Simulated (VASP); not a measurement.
Set up this calculation in VASP 6.6.1, as the native input.

| Quantity | Value |
| --- | --- |
| Task | single point |
| Functional | PBE |
| Potentials or basis | VASP PAW PBE potentials, release 64 (Mg, Se) |
| Cutoff | 600 eV |
| k mesh | 6 × 6 × 6 |
| Occupations | gaussian, width 0.1 eV |
| Spin | no spin polarisation |
| Dipole correction | no |
| Further INCAR settings | ALGO = Normal; EDIFF = 1e-06; NBANDS = 11 |

The structure of MgSe lies in POSCAR:

```
MgSe
1.0
    0.0000000000      2.9941274533      2.9941274533
    2.9941274533      0.0000000000      2.9941274533
    2.9941274533      2.9941274533      0.0000000000
Mg Se
1 1
Direct
    0.0000000000      0.0000000000      0.0000000000
    0.7500000000      0.7500000000      0.7500000000
```

The input as run:

INCAR

```
PREC = Accurate ; ENCUT = 600
EDIFF = 1E-6 ; ISMEAR = 0
SIGMA = 0.1 ; LREAL = False
LASPH = True ; NELM = 120
ALGO = Normal ; ISIF = 2
LWAVE = False ; LCHARG = False
GGA = PE ; NBANDS = 11
GGA_COMPAT = False
```

KPOINTS

```
regular mesh
0
Gamma
  6 6 6
```

Potentials or basis: VASP PAW PBE potentials, release 64 (Mg, Se).

Launch:

```console
$ cat potpaw_PBE.64/Mg/POTCAR potpaw_PBE.64/Se/POTCAR > POTCAR
$ mpirun -np 1 vasp_std > vasp.out
```

Results of the run:

* Pressure: 0.1 GPa
* Band gap on the k mesh: 2.55 eV, direct

Run time: 11 s on 1 thread of Intel(R) Xeon(R) Platinum 8559C (Emerald Rapids), on a shared host, peak memory 0.2 GiB.
